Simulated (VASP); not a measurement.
Input of a VASP 6.6.1 run:

INCAR

```
PREC = Accurate ; ENCUT = 400
EDIFF = 1E-6 ; ISMEAR = -1
SIGMA = 0.052 ; LREAL = False
LASPH = True ; NELM = 120
ALGO = Normal ; ISIF = 2
LWAVE = False ; LCHARG = False
GGA = PE ; NBANDS = 86
GGA_COMPAT = False
```

File KPOINTS:

```
regular mesh
0
Gamma
  2 2 2
```

The input POSCAR:

```
Ga2SbP
1.0
    8.1852437475      0.0000000000      0.0000000000
    0.0000000000      8.1852437475      0.0000000000
    0.0000000000      0.0000000000      5.8034925878
P Ga Sb
4 8 4
Direct
    0.0102885146      0.0005943623      0.0051977321
   -0.0138832762      0.4944098337      0.0177437980
    0.5206827226     -0.0130751146     -0.0050026772
    0.4931322908      0.5166075844     -0.0113595389
   -0.0021340843      0.2521276169      0.7793141684
    0.2617881722     -0.0006112219      0.2061086461
    0.0014617769      0.7497677759      0.7940504671
    0.2445728022      0.4933153031      0.2040464396
    0.5062163239      0.2525318810      0.7870214239
    0.7423332997     -0.0038835740      0.2289528211
    0.4902621258      0.7594065848      0.7593429187
    0.7497137763      0.5131456227      0.2352025060
    0.2529716969      0.2391629450      0.4888904323
    0.2517982437      0.7517932501      0.4888804383
    0.7487885748      0.2500288401      0.5043419899
    0.7471546589      0.7503397809      0.5196267514
```

Potentials or basis: VASP PAW PBE potentials, release 64 (P, Ga_d, Sb).

Run with:

```bash
$ cat potpaw_PBE.64/P/POTCAR potpaw_PBE.64/Ga_d/POTCAR potpaw_PBE.64/Sb/POTCAR > POTCAR
$ mpirun -np 1 vasp_std > vasp.out
```

**Question.** What does it give for the pressure?

**Answer.** 2.6 GPa.

**Question.** Estimate the largest force.

**Answer.** 1.730 eV/Å.

**Question.** What does it give for the band gap on the k mesh?

**Answer.** 0.05 eV.

Forces on the atoms (eV/Å):
```
P   -0.624  0.110  0.044
P    0.743  0.316 -0.869
P   -1.328  1.084 -0.230
P    0.373 -0.714  0.376
Ga   0.310 -0.302 -0.158
Ga   0.181 -0.274 -0.003
Ga   0.257 -0.098 -0.374
Ga   0.274  0.118  0.718
Ga  -0.478  0.043 -0.156
Ga   1.382 -0.013  0.485
Ga   0.184 -0.507  0.385
Ga  -0.973 -0.587 -0.011
Sb   0.141  0.719  0.703
Sb  -1.100 -0.447 -0.156
Sb  -0.026  0.203 -0.449
Sb   0.684  0.348 -0.305
```

Caveat: the k points lie up to 0.54 Å⁻¹ apart; the atoms stand as in a frame of molecular dynamics; spin-orbit coupling is left out, which moves the levels of the heavy elements; forces of over 1 eV/Å act on the atoms, so gaps and moduli don't describe the material at rest. A k mesh can miss the band edges.

Run time: the PBE single point behind this (16 atoms in its input) needed 6.7 min (wall time) on one MPI rank of Intel Xeon 8259CL. The host was shared with other jobs, which can slow a run.
